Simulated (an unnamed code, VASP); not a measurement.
# CsCu16: VASP beside the unnamed code

INCAR

```
SYSTEM = CsCu16
  PREC = Accurate
  ENCUT = 520
  EDIFF = 1E-6
  ISMEAR = 1
  SIGMA = 0.1
  LREAL = .False.
  LASPH = .True.
  NELM = 120
  ALGO = Normal
  ISIF = 2
  LWAVE = .False.
  LCHARG = .False.
  GGA = PS
  NBANDS = 106
  GGA_COMPAT = .False.
  NELMDL = -8
  KPAR = 4
```

Contents of KPOINTS:

```
Automatic mesh
0
Gamma
  6 6 1
  0 0 0
```

Contents of POSCAR:

```
CsCu16
1.0
    5.1053109602      0.0000000000      0.0000000000
    2.5526554801      4.4213289857      0.0000000000
    0.0000000000      0.0000000000     22.7527034153
Cu Cs
16 1
Direct
    0.0000000000      0.0000000000      0.1098770500
    0.5000000000      0.0000000000      0.1098770500
    0.0000000000      0.5000000000      0.1098770500
    0.5000000000      0.5000000000      0.1098770500
    0.1666666700      0.1666666700      0.2014808700
    0.6666666700      0.1666666700      0.2014808700
    0.1666666700      0.6666666700      0.2014808700
    0.6666666700      0.6666666700      0.2014808700
    0.8320043400      0.3359142800      0.2901085600
    0.3332892500      0.3333549100      0.2913599400
    0.8320287000      0.8320922200      0.2901364000
    0.3358675500      0.8320505400      0.2900958900
    0.0001174100      0.0001006800      0.3762252800
    0.4999982300     -0.0004609200      0.3818515600
   -0.0005848000      0.5001787600      0.3818618400
    0.5001193700      0.5003367200      0.3818494800
   -0.0090093900     -0.0026876300      0.5109179400
```

Input for the unnamed code:

```yaml
crystal:
  lattice:
    - [5.1053109602, 0.0, 0.0]
    - [2.5526554801, 4.4213289857, 0.0]
    - [0.0, 0.0, 22.7527034153]
  atoms:
    - { symbol: Cu, position: [0.0, 0.0, 0.10987705] }
    - { symbol: Cu, position: [0.5, 0.0, 0.10987705] }
    - { symbol: Cu, position: [0.0, 0.5, 0.10987705] }
    - { symbol: Cu, position: [0.5, 0.5, 0.10987705] }
    - { symbol: Cu, position: [0.16666667, 0.16666667, 0.20148087] }
    - { symbol: Cu, position: [0.66666667, 0.16666667, 0.20148087] }
    - { symbol: Cu, position: [0.16666667, 0.66666667, 0.20148087] }
    - { symbol: Cu, position: [0.66666667, 0.66666667, 0.20148087] }
    - { symbol: Cu, position: [0.83200434, 0.33591428, 0.29010856] }
    - { symbol: Cu, position: [0.33328925, 0.33335491, 0.29135994] }
    - { symbol: Cu, position: [0.8320287, 0.83209222, 0.2901364] }
    - { symbol: Cu, position: [0.33586755, 0.83205054, 0.29009589] }
    - { symbol: Cu, position: [0.00011741, 0.00010068, 0.37622528] }
    - { symbol: Cu, position: [0.49999823, -0.00046092, 0.38185156] }
    - { symbol: Cu, position: [-0.0005848, 0.50017876, 0.38186184] }
    - { symbol: Cu, position: [0.50011937, 0.50033672, 0.38184948] }
    - { symbol: Cs, position: [-0.00900939, -0.00268763, 0.51091794] }
hamiltonian:
  xc: pbesol
kpoints:
  mp_grid: { grid: [6, 6, 1] }
scf:
  occupations: { method: methfessel_paxton, width: 0.1 }
  max_iter: 140
  lower_state_search: "off"
output:
  forces: true
```

Alike in both runs: task single point; functional PBEsol; k mesh 6 × 6 × 1; occupations methfessel-paxton of order 1, width 0.1 eV; no spin polarisation.

|  | VASP | unnamed code |
| --- | --- | --- |
| version | VASP 6.6.1 | unnamed code |
| potentials or method | VASP PAW PBE potentials, release 64 (Cu, Cs_sv) | scalar-relativistic, plane waves, PAW |
| plane-wave cutoff (eV) | 520 | 420 |
| valence electrons in the cell | 185 | 313 |

The unnamed code gave:

- rms of the force components (eV/Å): 0.107

Q: What did VASP give for the same quantities?

A: rms of the force components (eV/Å): 0.101.

VASP's potentials were made for PBE, not for PBEsol. Atom by atom the forces differ by 0.010 eV/Å (rms over components). VASP's potentials hold 185 valence electrons a cell and the unnamed code's 313, so a difference there can come from the potentials and not from the codes.

Neither program's run includes spin-orbit coupling.

Cost of the runs:

- unnamed code: 14 s of wall time on 1 NVIDIA H100 GPU, with 2 threads of an AMD EPYC 7R13 (Zen 3).

Each time is that of a single run on a shared host, so it is rough. A run may also have computed things that aren't shown. The unnamed code was a development build. These times show the scale of the cost.
